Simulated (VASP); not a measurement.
# Ca2TaO4 (P4/mmm) in VASP: single point with PBE

Aim: the single point of Ca2TaO4 with PBE.

Program: VASP 6.6.1. These are calculated values, not measurements. Logs are shortened: lines on timing, memory, paths and dates and some standing lists are left out, and cuts for length are marked.

**1. The cell of the first run**

Symmetry: P4/mmm, No. 123, tetragonal system. Conventional cell: a = 3.770 Å, b = 3.770 Å, c = 6.555 Å, α = 90.00°, β = 90.00°, γ = 90.00°. Within 2.8 Å of Ca (site symmetry mmm) lie 2 O at 2.10 Å and 4 Ca at 2.67 Å. Ta (site symmetry 4/mmm) has 8 O at 2.22 Å within 2.9 Å. O (site symmetry 2mm) has 1 Ca at 2.10 Å and 2 Ta at 2.22 Å and 5 O at 2.35 to 2.67 Å within 2.8 Å.

The cell was generated, and may not be a known phase.

**2. Single point, PBE**

INCAR

```
SYSTEM = Ca2TaO4
ALGO = Normal
EDIFF = 1E-6
ENCUT = 600
GGA = PE
GGA_COMPAT = .False.
ISIF = 2
ISMEAR = 0
LASPH = .True.
LCHARG = .False.
LREAL = .False.
LWAVE = .False.
NBANDS = 36
NELM = 120
PREC = Accurate
SIGMA = 0.15
```

KPOINTS

```
k-points
0
Gamma
  3 3 2
  0 0 0
```

POSCAR

```
Ca2TaO4
1.0
    3.7695349998      0.0000000000      0.0000000000
    0.0000000000      3.7695349998      0.0000000000
    0.0000000000      0.0000000000      6.5545563948
Ca Ta O
2 1 4
Direct
    0.0000000000      0.5000000000      0.0000000000
    0.5000000000      0.0000000000      0.0000000000
    0.5000000000      0.5000000000      0.5000000000
    0.0000000000      0.5000000000      0.3210450388
    0.5000000000      0.0000000000      0.3210450388
    0.0000000000      0.5000000000      0.6789549612
    0.5000000000      0.0000000000      0.6789549612
```

Potentials or basis: VASP PAW PBE potentials, release 64 (Ca_sv, Ta_pv, O).

On the command line:

```console
> cat potpaw_PBE.64/Ca_sv/POTCAR potpaw_PBE.64/Ta_pv/POTCAR potpaw_PBE.64/O/POTCAR > POTCAR
> mpirun -np 1 vasp_std > vasp.out
```

OUTCAR:

```text
SYSTEM = Ca2TaO4
   EDIFF = 1E-6
   ENCUT = 600
   GGA = PE
   ISIF = 2
   ISMEAR = 0
   LASPH = .True.
   LREAL = .False.
   NELM = 120
   PREC = Accurate

 ion  position               nearest neighbor table
   1  0.000  0.500  0.000-   4 2.10   6 2.10   2 2.67   2 2.67   2 2.67   2 2.67
   2  0.500  0.000  0.000-   5 2.10   7 2.10   1 2.67   1 2.67   1 2.67   1 2.67
   3  0.500  0.500  0.500-   4 2.22   5 2.22   6 2.22   7 2.22   5 2.22   7 2.22   4 2.22   6 2.22

   4  0.000  0.500  0.321-   1 2.10   3 2.22   3 2.22
   5  0.500  0.000  0.321-   2 2.10   3 2.22   3 2.22
   6  0.000  0.500  0.679-   1 2.10   3 2.22   3 2.22
   7  0.500  0.000  0.679-   2 2.10   3 2.22   3 2.22

  LATTYP: Found a simple tetragonal cell.
 ALAT       =     3.7695349998
 C/A-ratio  =     1.7388235937

  Lattice vectors:

 A1 = (   3.7695349998,   0.0000000000,   0.0000000000)
 A2 = (   0.0000000000,   3.7695349998,   0.0000000000)
 A3 = (   0.0000000000,   0.0000000000,   6.5545563948)

Analysis of symmetry for initial positions (statically):
=====================================================================
 Subroutine PRICEL returns:
 Original cell was already a primitive cell.

 Routine SETGRP: Setting up the symmetry group for a
 simple tetragonal supercell.

 Subroutine GETGRP returns: Found 16 space group operations
 (whereof 16 operations were pure point group operations)
 out of a pool of 16 trial point group operations.

The static configuration has the point symmetry D_4h.

Analysis of symmetry for dynamics (positions and initial velocities):
=====================================================================
 Subroutine PRICEL returns:
 Original cell was already a primitive cell.

 Routine SETGRP: Setting up the symmetry group for a
 simple tetragonal supercell.

 Subroutine GETGRP returns: Found 16 space group operations
 (whereof 16 operations were pure point group operations)
 out of a pool of 16 trial point group operations.

The dynamic configuration has the point symmetry D_4h.

 Subroutine INISYM returns: Found 16 space group operations
 (whereof 16 operations are pure point group operations),
 and found     1 'primitive' translations

----------------------------------------------------------------------------------------

                                     Primitive cell

  volume of cell :      93.1363

  direct lattice vectors                    reciprocal lattice vectors
     3.769535000  0.000000000  0.000000000     0.265284710  0.000000000  0.000000000
     0.000000000  3.769535000  0.000000000     0.000000000  0.265284710  0.000000000
     0.000000000  0.000000000  6.554556395     0.000000000  0.000000000  0.152565626

  length of vectors
     3.769535000  3.769535000  6.554556395     0.265284710  0.265284710  0.152565626

  position of ions in fractional coordinates (direct lattice)
     0.000000000  0.500000000  0.000000000
     0.500000000  0.000000000  0.000000000
     0.500000000  0.500000000  0.500000000
     0.000000000  0.500000000  0.321045039
     0.500000000  0.000000000  0.321045039
     0.000000000  0.500000000  0.678954961
     0.500000000  0.000000000  0.678954961

  ion indices of the primitive-cell ions
   primitive index   ion index
                 1           1
                 2           2
                 3           3
                 4           4
                 5           5
                 6           6
                 7           7

----------------------------------------------------------------------------------------

 KPOINTS: k-points

Automatic generation of k-mesh.
 Grid dimensions read from file:
 generate k-points for:    3    3    2

 Generating k-lattice:

  Cartesian coordinates                     Fractional coordinates (reciprocal lattice)
     0.088428237  0.000000000  0.000000000     0.333333333  0.000000000  0.000000000
     0.000000000  0.088428237  0.000000000     0.000000000  0.333333333  0.000000000
     0.000000000  0.000000000  0.076282813     0.000000000  0.000000000  0.500000000

  Length of vectors
     0.088428237  0.088428237  0.076282813

  Shift w.r.t. Gamma in fractional coordinates (k-lattice)
     0.000000000  0.000000000  0.000000000

 Subroutine IBZKPT returns following result:
 ===========================================

 Found      6 irreducible k-points:

 Following reciprocal coordinates:
            Coordinates               Weight
  0.000000  0.000000  0.000000      1.000000
  0.333333  0.000000  0.000000      4.000000
  0.333333  0.333333  0.000000      4.000000
  0.000000  0.000000  0.500000      1.000000
  0.333333  0.000000  0.500000      4.000000
  0.333333  0.333333  0.500000      4.000000
   k-points           NKPTS =      6   k-points in BZ     NKDIM =      6   number of bands    NBANDS=     36
   number of dos      NEDOS =    301   number of ions     NIONS =      7
   total plane-waves  NPLWV =  48600
   dimension x,y,z NGX =    30 NGY =   30 NGZ =   54
   dimension x,y,z NGXF=    60 NGYF=   60 NGZF=  108
   ions per type =               2   1   4
   NGX,Y,Z   is equivalent  to a cutoff of  13.23, 13.23, 13.70 a.u.
   NGXF,Y,Z  is equivalent  to a cutoff of  26.46, 26.46, 27.39 a.u.
 SYSTEM =  Ca2TaO4
   PREC   = accura    normal or accurate (medium, high low for compatibility)
   ISTART =      0    job   : 0-new  1-cont  2-samecut
   ICHARG =      2    charge: 1-file 2-atom 10-const
   ISPIN  =      1    spin polarized calculation?
   LNONCOLLINEAR =      F non collinear calculations
   LSORBIT =      F    spin-orbit coupling
   LASPH  =      T    aspherical Exc in radial PAW
   ENCUT  =  600.0 eV  44.10 Ry    6.64 a.u.   7.53  7.53 13.09*2*pi/ulx,y,z
   NELM   =    120;   NELMIN=  2; NELMDL= -5     # of ELM steps
   EDIFF  = 0.1E-05   stopping-criterion for ELM
   LREAL  =      F    real-space projection
   EDIFFG = 0.1E-04   stopping-criterion for IOM
   NSW    =      0    number of steps for IOM
   IBRION =     -1    ionic relax: 0-MD 1-quasi-New 2-CG
   NFREE  =      0    steps in history (QN), initial steepest desc. (CG)
   ISIF   =      2    stress and relaxation
   ISYM   =      2    0-nonsym 1-usesym 2-fastsym
   POTIM  = 0.5000    time-step for ionic-motion
   TEBEG  =    0.0;   TEEND  =   0.0 temperature during run
   PSTRESS=    0.0 pullay stress
   NELECT =      55.0000    total number of electrons
   NUPDOWN=      -1.0000    fix difference up-down
   EMIN   =  10.00;   EMAX   =-10.00  energy-range for DOS
   EFERMI =   0.00;   METHOD = LEGACY
   ISMEAR =     0;   SIGMA  =   0.15  broadening in eV -4-tet -1-fermi 0-gaus
   EFERMI_NEDOS =   21; number of points for ismear=-14 and -15
   IALGO  =     38    algorithm
   IMIX   =      4    mixing-type and parameters
     AMIX     =   0.40;   BMIX     =  1.00
     AMIX_MAG =   1.60;   BMIX_MAG =  1.00
  volume/ion in A,a.u.               =      13.31        89.79
  Fermi-wavevector in a.u.,A,eV,Ry     =   1.373481  2.595503 25.666725  1.886451
  Thomas-Fermi vector in A             =   2.498994
   LORBIT       =      0    0 simple, 1 ext, 2 COOP (PROOUT), +10 PAW based schemes
   GGA     = PE    functional components
   LHFCALC =     F    Hartree Fock is set to
   AEXX    =    0.0000 exact exchange contribution
   IVDW    =     0    specifies the selected vdW correction
   LEPSILON=     F    determine dielectric tensor
   LRPA    =     F    only Hartree local field effects (RPA)
 non-spin polarized calculation
 Gauss-broadening in eV      SIGMA  =   0.15
  energy-cutoff  :      600.00
  volume of cell :       93.14
 maximum number of plane-waves:      3138
 NGX is ok and might be reduce to    30

 number of electron      55.0000003 magnetization

 Free energy of the ion-electron system (eV)
  ---------------------------------------------------
  ext. energy  EPLUGINS =         0.00000000
  ---------------------------------------------------
  free energy    TOTEN  =       -44.21334428 eV

  energy without entropy =      -44.17395238  energy(sigma->0) =      -44.19364833

 E-fermi :   4.0785     XC(G=0): -10.7926

 val. band max:        4.0757689608   @ k =   0.3333   0.3333   0.5000
 cond. band min:       4.4067348557   @ k =   0.3333   0.0000   0.0000
 fundamental gap:      0.3309658949
 Fermi energy:         4.0784974920

 k-point     1 :       0.0000    0.0000    0.0000
  band No.  band energies     occupation
      1     -36.8942      2.00000
      2     -36.1654      2.00000
      3     -32.0101      2.00000
      4     -31.7945      2.00000
      5     -31.7945      2.00000
      6     -18.7099      2.00000
[... 28 lines left out ...]
     35       9.5303      0.00000
     36      10.1896      0.00000

 k-point     2 :       0.3333    0.0000    0.0000
  band No.  band energies     occupation
      1     -36.7139      2.00000
      2     -36.3493      2.00000
      3     -32.0009      2.00000
      4     -31.8520      2.00000
      5     -31.7920      2.00000
      6     -18.3943      2.00000
[... 28 lines left out ...]
     35       8.6071      0.00000
     36       9.2912      0.00000

 k-point     3 :       0.3333    0.3333    0.0000
  band No.  band energies     occupation
      1     -36.6148      2.00000
      2     -36.4320      2.00000
      3     -31.9917      2.00000
      4     -31.8494      2.00000
      5     -31.8491      2.00000
      6     -19.0109      2.00000
[... 28 lines left out ...]
     35       8.0059      0.00000
     36       8.6336      0.00000

 k-point     4 :       0.0000    0.0000    0.5000
  band No.  band energies     occupation
      1     -36.8944      2.00000
      2     -36.1654      2.00000
      3     -32.0096      2.00000
      4     -31.7945      2.00000
      5     -31.7945      2.00000
      6     -18.7100      2.00000
[... 28 lines left out ...]
     35       9.7375      0.00000
     36      10.1245      0.00000

 k-point     5 :       0.3333    0.0000    0.5000
  band No.  band energies     occupation
      1     -36.7139      2.00000
      2     -36.3493      2.00000
      3     -32.0006      2.00000
      4     -31.8522      2.00000
      5     -31.7920      2.00000
      6     -18.3942      2.00000
[... 28 lines left out ...]
     35       8.5535      0.00000
     36       8.5953      0.00000

 k-point     6 :       0.3333    0.3333    0.5000
  band No.  band energies     occupation
      1     -36.6148      2.00000
      2     -36.4319      2.00000
      3     -31.9916      2.00000
      4     -31.8496      2.00000
      5     -31.8493      2.00000
      6     -19.0107      2.00000
[... 28 lines left out ...]
     35       8.2319      0.00000
     36       8.2417      0.00000

------------------------ aborting loop because EDIFF is reached ----------------------------------------

  FORCE on cell =-STRESS in cart. coord.  units (eV):
  Direction    XX          YY          ZZ          XY          YZ          ZX
  --------------------------------------------------------------------------------------
  -------------------------------------------------------------------------------------
  Total        0.1137047      0.1137047      0.8001246      0.0000000      0.0000000      0.0000000
  in kB        1.9560066      1.9560066     13.7641480      0.0000000      0.0000000      0.0000000
  external PRESSURE =       5.8920537 kB  Pullay stress =       0.0000000 kB

 VOLUME and BASIS-vectors are now :
 -----------------------------------------------------------------------------
  energy-cutoff  :      600.00
  volume of cell :       93.14
      direct lattice vectors                 reciprocal lattice vectors
     3.769535000  0.000000000  0.000000000     0.265284710  0.000000000  0.000000000
     0.000000000  3.769535000  0.000000000     0.000000000  0.265284710  0.000000000
     0.000000000  0.000000000  6.554556395     0.000000000  0.000000000  0.152565626

 POSITION                                       TOTAL-FORCE (eV/Angst)
 -----------------------------------------------------------------------------------
      0.00000      1.88477      0.00000         0.000000      0.000000      0.000000
      1.88477      0.00000      0.00000         0.000000      0.000000      0.000000
      1.88477      1.88477      3.27728         0.000000      0.000000      0.000000
      0.00000      1.88477      2.10431        -0.000000      0.000000      0.059293
      1.88477      0.00000      2.10431         0.000000      0.000000      0.059293
      0.00000      1.88477      4.45025         0.000000      0.000000     -0.059293
      1.88477      0.00000      4.45025         0.000000      0.000000     -0.059293
 -----------------------------------------------------------------------------------
    total drift:                                0.000000     -0.000000      0.000000

  FREE ENERGIE OF THE ION-ELECTRON SYSTEM (eV)
  ---------------------------------------------------
  free  energy   TOTEN  =       -44.2133442770 eV

  energy  without entropy=      -44.1739523807  energy(sigma->0) =      -44.19364833
```

Run time: 41 s. Hardware: 1 thread of Intel Xeon 8481C, shared host; peak memory 0.22 GiB.

What came out:

* Free energy: -44.2133 eV
* Pressure: 0.6 GPa
* Largest force: 0.059 eV/Å
* Band gap on the k mesh: zero (an odd number of electrons rules out a gap without spin polarisation)

Forces on the atoms (eV/Å):
```
Ca   0.000  0.000  0.000
Ca   0.000  0.000  0.000
Ta   0.000  0.000  0.000
O    0.000  0.000  0.059
O    0.000  0.000  0.059
O    0.000  0.000 -0.059
O    0.000  0.000 -0.059
```

Stress tensor (GPa, compression positive):
```
0.20 0.00 0.00
0.00 0.20 0.00
0.00 0.00 1.38
```

Caveat: the k points lie up to 0.56 Å⁻¹ apart, too coarse for converged energies and pressures of a metal; spin-orbit coupling is left out, which moves the levels of the heavy elements; an odd number of electrons without spin polarisation forces a metal; a magnetic or distorted state may lie lower.

The gap in the log of VASP goes by the Fermi energy; the results here count the filled bands.